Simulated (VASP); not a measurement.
# Cs (Pm-3m) in VASP: relaxation of cell and atoms with BLYP

Aim: the relaxation of cell and atoms of Cs with BLYP.

Program: VASP 6.6.1. These are calculated values, not measurements. Logs are shortened: lines on timing, memory, paths and dates and some standing lists are left out, and cuts for length are marked.

**1. The cell of the first run**

It takes space group Pm-3m (No. 221, cubic). The conventional cell has a = 4.923 Å, b = 4.923 Å, c = 4.923 Å, α = 90.00°, β = 90.00°, γ = 90.00°.

This isn't the form of Cs at room conditions, which is bcc.

**2. Relaxation of cell and atoms, BLYP**

INCAR

```
SYSTEM = Cs
AGGAC = 1.0 ; AGGAX = 1.0
ALDAC = 0.0 ; ALDAX = 1.0
ALGO = Normal ; EDIFF = 1E-7
EDIFFG = -0.01 ; ENCUT = 500
GGA = B5 ; GGA_COMPAT = .FALSE.
IBRION = 2 ; ISIF = 3
ISMEAR = -1 ; LASPH = .TRUE.
LCHARG = .FALSE. ; LREAL = .FALSE.
LWAVE = .FALSE. ; NELM = 120
NELMIN = 4 ; NSW = 80
PREC = Accurate ; SIGMA = 0.1
```

KPOINTS

```
k-points
0
G
  7 7 7
  0 0 0
```

POSCAR

```
Cs
1.0
    4.9225963477      0.0000000000      0.0000000000
    0.0000000000      4.9225963477      0.0000000000
    0.0000000000      0.0000000000      4.9225963477
Cs
1
Direct
    0.0000000000      0.0000000000      0.0000000000
```

Potentials or basis: VASP PAW PBE potentials, release 64 (Cs_sv).

Started as:

```console
cat potpaw_PBE.64/Cs_sv/POTCAR > POTCAR
mpirun -np 1 vasp_std > vasp.out
```

OUTCAR:

```text
SYSTEM = Cs
   EDIFF = 1E-7
   EDIFFG = -0.01
   ENCUT = 500
   GGA = B5
   IBRION = 2
   ISIF = 3
   ISMEAR = -1
   LASPH = .TRUE.
   LREAL = .FALSE.
   NELM = 120
   NELMIN = 4
   NSW = 80
   PREC = Accurate

 ion  position               nearest neighbor table
   1  0.000  0.000  0.000-

  LATTYP: Found a simple cubic cell.
 ALAT       =     4.9225963477

  Lattice vectors:

 A1 = (   4.9225963477,   0.0000000000,   0.0000000000)
 A2 = (   0.0000000000,   4.9225963477,   0.0000000000)
 A3 = (   0.0000000000,   0.0000000000,   4.9225963477)

Analysis of symmetry for initial positions (statically):
=====================================================================
 Subroutine PRICEL returns:
 Original cell was already a primitive cell.

 Routine SETGRP: Setting up the symmetry group for a
 simple cubic supercell.

 Subroutine GETGRP returns: Found 48 space group operations
 (whereof 48 operations were pure point group operations)
 out of a pool of 48 trial point group operations.

The static configuration has the point symmetry O_h .

Analysis of symmetry for dynamics (positions and initial velocities):
=====================================================================
 Subroutine PRICEL returns:
 Original cell was already a primitive cell.

 Routine SETGRP: Setting up the symmetry group for a
 simple cubic supercell.

 Subroutine GETGRP returns: Found 48 space group operations
 (whereof 48 operations were pure point group operations)
 out of a pool of 48 trial point group operations.

The dynamic configuration has the point symmetry O_h .

 Subroutine INISYM returns: Found 48 space group operations
 (whereof 48 operations are pure point group operations),
 and found     1 'primitive' translations

----------------------------------------------------------------------------------------

                                     Primitive cell

  volume of cell :     119.2841

  direct lattice vectors                    reciprocal lattice vectors
     4.922596348  0.000000000  0.000000000     0.203144830  0.000000000  0.000000000
     0.000000000  4.922596348  0.000000000     0.000000000  0.203144830  0.000000000
     0.000000000  0.000000000  4.922596348     0.000000000  0.000000000  0.203144830

  length of vectors
     4.922596348  4.922596348  4.922596348     0.203144830  0.203144830  0.203144830

  position of ions in fractional coordinates (direct lattice)
     0.000000000  0.000000000  0.000000000

  ion indices of the primitive-cell ions
   primitive index   ion index
                 1           1

----------------------------------------------------------------------------------------

 KPOINTS: k-points

Automatic generation of k-mesh.
 Grid dimensions read from file:
 generate k-points for:    7    7    7

 Generating k-lattice:

  Cartesian coordinates                     Fractional coordinates (reciprocal lattice)
     0.029020690  0.000000000  0.000000000     0.142857143  0.000000000  0.000000000
     0.000000000  0.029020690  0.000000000     0.000000000  0.142857143  0.000000000
     0.000000000  0.000000000  0.029020690     0.000000000  0.000000000  0.142857143

  Length of vectors
     0.029020690  0.029020690  0.029020690

  Shift w.r.t. Gamma in fractional coordinates (k-lattice)
     0.000000000  0.000000000  0.000000000

 Subroutine IBZKPT returns following result:
 ===========================================

 Found     20 irreducible k-points:

 Following reciprocal coordinates:
            Coordinates               Weight
  0.000000  0.000000  0.000000      1.000000
  0.142857  0.000000  0.000000      6.000000
  0.285714  0.000000  0.000000      6.000000
  0.428571  0.000000  0.000000      6.000000
  0.142857  0.142857  0.000000     12.000000
  0.285714  0.142857  0.000000     24.000000
[... 12 lines left out ...]
  0.428571  0.428571  0.285714     24.000000
  0.428571  0.428571  0.428571      8.000000
   k-points           NKPTS =     20   k-points in BZ     NKDIM =     20   number of bands    NBANDS=      8
   number of dos      NEDOS =    301   number of ions     NIONS =      1
   total plane-waves  NPLWV =  46656
   dimension x,y,z NGX =    36 NGY =   36 NGZ =   36
   dimension x,y,z NGXF=    72 NGYF=   72 NGZF=   72
   ions per type =               1
   NGX,Y,Z   is equivalent  to a cutoff of  12.16, 12.16, 12.16 a.u.
   NGXF,Y,Z  is equivalent  to a cutoff of  24.32, 24.32, 24.32 a.u.
 SYSTEM =  Cs
   PREC   = accura    normal or accurate (medium, high low for compatibility)
   ISTART =      0    job   : 0-new  1-cont  2-samecut
   ICHARG =      2    charge: 1-file 2-atom 10-const
   ISPIN  =      1    spin polarized calculation?
   LNONCOLLINEAR =      F non collinear calculations
   LSORBIT =      F    spin-orbit coupling
   LASPH  =      T    aspherical Exc in radial PAW
   ENCUT  =  500.0 eV  36.75 Ry    6.06 a.u.   8.98  8.98  8.98*2*pi/ulx,y,z
   NELM   =    120;   NELMIN=  4; NELMDL= -5     # of ELM steps
   EDIFF  = 0.1E-06   stopping-criterion for ELM
   LREAL  =      F    real-space projection
   EDIFFG = -.1E-01   stopping-criterion for IOM
   NSW    =     80    number of steps for IOM
   IBRION =      2    ionic relax: 0-MD 1-quasi-New 2-CG
   NFREE  =      1    steps in history (QN), initial steepest desc. (CG)
   ISIF   =      3    stress and relaxation
   ISYM   =      2    0-nonsym 1-usesym 2-fastsym
   POTIM  = 0.5000    time-step for ionic-motion
   TEBEG  =    0.0;   TEEND  =   0.0 temperature during run
   PSTRESS=    0.0 pullay stress
   NELECT =       9.0000    total number of electrons
   NUPDOWN=      -1.0000    fix difference up-down
   EMIN   =  10.00;   EMAX   =-10.00  energy-range for DOS
   EFERMI =   0.00;   METHOD = LEGACY
   ISMEAR =    -1;   SIGMA  =   0.10  broadening in eV -4-tet -1-fermi 0-gaus
   EFERMI_NEDOS =   21; number of points for ismear=-14 and -15
   IALGO  =     38    algorithm
   IMIX   =      4    mixing-type and parameters
     AMIX     =   0.40;   BMIX     =  1.00
     AMIX_MAG =   1.60;   BMIX_MAG =  1.00
  volume/ion in A,a.u.               =     119.28       804.97
  Fermi-wavevector in a.u.,A,eV,Ry     =   0.691770  1.307255  6.511002  0.478545
  Thomas-Fermi vector in A             =   1.773514
   LORBIT       =      0    0 simple, 1 ext, 2 COOP (PROOUT), +10 PAW based schemes
   GGA     = B5    functional components
   LHFCALC =     F    Hartree Fock is set to
   AEXX    =    0.0000 exact exchange contribution
   IVDW    =     0    specifies the selected vdW correction
   LEPSILON=     F    determine dielectric tensor
   LRPA    =     F    only Hartree local field effects (RPA)
 conjugate gradient relaxation of ions
 non-spin polarized calculation
  energy-cutoff  :      500.00
  volume of cell :      119.28
 maximum number of plane-waves:      3052
 NGX is ok and might be reduce to    36

--------------------------------------- Ionic step        1  -------------------------------------------

 number of electron       9.0000001 magnetization

 Free energy of the ion-electron system (eV)
  ---------------------------------------------------
  ext. energy  EPLUGINS =         0.00000000
  ---------------------------------------------------
  free energy    TOTEN  =        -0.45805170 eV

  energy without entropy =       -0.42298395  energy(sigma->0) =       -0.44051783

------------------------ aborting loop because EDIFF is reached ----------------------------------------

  FORCE on cell =-STRESS in cart. coord.  units (eV):
  Direction    XX          YY          ZZ          XY          YZ          ZX
  --------------------------------------------------------------------------------------
  -------------------------------------------------------------------------------------
  Total        0.2394937      0.2394937      0.2394937      0.0000000      0.0000000     -0.0000000
  in kB        3.2167841      3.2167841      3.2167841      0.0000000      0.0000000     -0.0000000
  external PRESSURE =       3.2167841 kB  Pullay stress =       0.0000000 kB

 VOLUME and BASIS-vectors are now :
 -----------------------------------------------------------------------------
  energy-cutoff  :      500.00
  volume of cell :      119.28
      direct lattice vectors                 reciprocal lattice vectors
     4.922596348  0.000000000  0.000000000     0.203144830  0.000000000  0.000000000
     0.000000000  4.922596348  0.000000000     0.000000000  0.203144830  0.000000000
     0.000000000  0.000000000  4.922596348     0.000000000  0.000000000  0.203144830
[... 141 lines left out ...]
 POSITION                                       TOTAL-FORCE (eV/Angst)
 -----------------------------------------------------------------------------------
      0.00000      0.00000      0.00000        -0.000000      0.000000      0.000000
 -----------------------------------------------------------------------------------
    total drift:                                0.000000      0.000000     -0.000000

  FREE ENERGIE OF THE ION-ELECTRON SYSTEM (eV)
  ---------------------------------------------------
  free  energy   TOTEN  =        -0.4819209771 eV

  energy  without entropy=       -0.4471419176  energy(sigma->0) =       -0.46453145

--------------------------------------- Ionic step        6  -------------------------------------------

 number of electron       9.0000000 magnetization

 Free energy of the ion-electron system (eV)
  ---------------------------------------------------
  ext. energy  EPLUGINS =         0.00000000
  ---------------------------------------------------
  free energy    TOTEN  =        -0.48196503 eV

  energy without entropy =       -0.44733272  energy(sigma->0) =       -0.46464887

 E-fermi :   0.3432     XC(G=0):  -4.3424

 val. band max:        0.2338994134   @ k =   0.4286   0.1429   0.1429
 cond. band min:       0.4572898517   @ k =   0.2857   0.2857   0.2857
 fundamental gap:      0.2233904383
 Fermi energy:         0.3432285479

 k-point     1 :       0.0000    0.0000    0.0000
  band No.  band energies     occupation
      1     -23.7864      2.00000
      2     -10.5842      2.00000
      3     -10.5842      2.00000
      4     -10.5842      2.00000
      5      -1.0712      2.00000
      6       1.5818      0.00001
      7       1.5818      0.00001
      8       3.9868      0.00000

 k-point     2 :       0.1429    0.0000    0.0000
  band No.  band energies     occupation
      1     -23.7858      2.00000
      2     -10.6035      2.00000
      3     -10.5826      2.00000
      4     -10.5826      2.00000
      5      -0.9306      1.99999
      6       1.6103      0.00001
      7       1.6335      0.00000
      8       3.6204      0.00000
[... 218 lines left out ...]
 POSITION                                       TOTAL-FORCE (eV/Angst)
 -----------------------------------------------------------------------------------
      0.00000      0.00000      0.00000         0.000000      0.000000      0.000000
 -----------------------------------------------------------------------------------
    total drift:                                0.000000      0.000000      0.000000

  FREE ENERGIE OF THE ION-ELECTRON SYSTEM (eV)
  ---------------------------------------------------
  free  energy   TOTEN  =        -0.4819650274 eV

  energy  without entropy=       -0.4473327199  energy(sigma->0) =       -0.46464887

 reached required accuracy - stopping structural energy minimisation
```

Wall time 4.3 min (1 thread of Intel Xeon 8481C, shared host); peak memory 0.2 GiB.

What came out:

```yaml
Free_energy: -0.4820 eV
Relaxed_volume: 147.23 Å³/atom
Relaxed_cell: a = 5.280 Å, b = 5.280 Å, c = 5.280 Å, α = 90.00°, β = 90.00°, γ = 90.00°
Space_group_after_relaxing_to_0.1_Å: Pm-3m (No. 221)
Energy_gained_by_relaxing: 23.9 meV/atom
Ionic_steps: 6
Pressure_after_relaxing: 0.0 GPa
Band_gap_on_the_k_mesh: zero (an odd number of electrons rules out a gap without spin polarisation)
```

Step by step:
| step | energy change (eV) | largest force (eV/Å) | pressure (GPa) | volume (Å³) |
| --- | --- | --- | --- | --- |
| 1 | 0.0000 | 0.0000 | 0.32 | 119.28 |
| 2 | -0.0075 | 0.0000 | 0.25 | 123.47 |
| 3 | -0.0211 | 0.0000 | 0.09 | 136.60 |
| 4 | -0.0181 | 0.0000 | -0.09 | 165.59 |
| 5 | -0.0239 | 0.0000 | -0.01 | 148.74 |
| 6 | -0.0239 | 0.0000 | 0.00 | 147.23 |

Final structure:
```xyz
1
Lattice="5.2804 0.0000 0.0000 0.0000 5.2804 0.0000 0.0000 0.0000 5.2804" Properties=species:S:1:pos:R:3 pbc="T T T"
Cs    0.0000    0.0000    0.0000
```

Levels at points of the mesh, in eV from the Fermi level:
```csv
k point,band 1,band 2,band 3,band 4,band 5,band 6,band 7,band 8
"(0.00, 0.00, 0.00)",-24.13,-10.93,-10.93,-10.93,-1.41,1.24,1.24,3.64
```

Caveat: the volume moved by over 15 % at a fixed basis, so the end points are rough; the PAW data sets were made with another functional, which shifts forces and pressure a little; spin-orbit coupling is left out, which moves the levels of the heavy elements.

The gap in the log of VASP goes by the Fermi energy; the results here count the filled bands.